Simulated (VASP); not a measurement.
The system is Bi.

```
Bi
1.0
     2.26750    1.30914    3.93800
    -2.26750    1.30914    3.93800
     0.00000   -2.61828    3.93800
Bi
2
Direct
  0.23400 0.23400 0.23400
  0.76600 0.76600 0.76600
```

* Program: VASP 6.6.1
* Task: relaxation of the atoms
* Functional: PBE
* Potentials or basis: VASP PAW PBE potentials, release 64 (Bi_d)
* Cutoff: 520 eV
* k mesh: 9 × 9 × 9
* Occupations: fermi-dirac, width 0.05 eV
* Spin: no spin polarisation

At the start: pressure 2.1 GPa; volume 35.07 Å³/atom.

Task: How do energy, volume and symmetry change on relaxing?

Result: Over 3 steps the energy falls by 2.8 meV/atom at a fixed cell; space group R-3m (No. 166, to 0.1 Å) before and after.

Step by step:
| step | energy change (eV) | largest force (eV/Å) | pressure (GPa) |
| --- | --- | --- | --- |
| 1 | 0.0000 | 0.2220 | 2.14 |
| 2 | -0.0037 | 0.1251 | 1.91 |
| 3 | -0.0057 | 0.0114 | 1.64 |

Final structure:
```cif
data_structure
_symmetry_space_group_name_H-M 'P 1'
_symmetry_Int_Tables_number 1
_cell_length_a 4.7290
_cell_length_b 4.7290
_cell_length_c 4.7290
_cell_angle_alpha 57.304
_cell_angle_beta 57.304
_cell_angle_gamma 57.304
_cell_volume 70.14
loop_
_atom_site_label
_atom_site_type_symbol
_atom_site_fract_x
_atom_site_fract_y
_atom_site_fract_z
_atom_site_occupancy
Bi1 Bi 0.23608 0.23608 0.23608 1
Bi2 Bi 0.76392 0.76392 0.76392 1
```

Run time: the PBE relaxation behind this (2 atoms in its input) took 2.7 min on one MPI rank of Intel Xeon 8481C. Launch command: `mpirun -np 1 vasp_std > vasp.out`. The host was shared, so the time is rough.
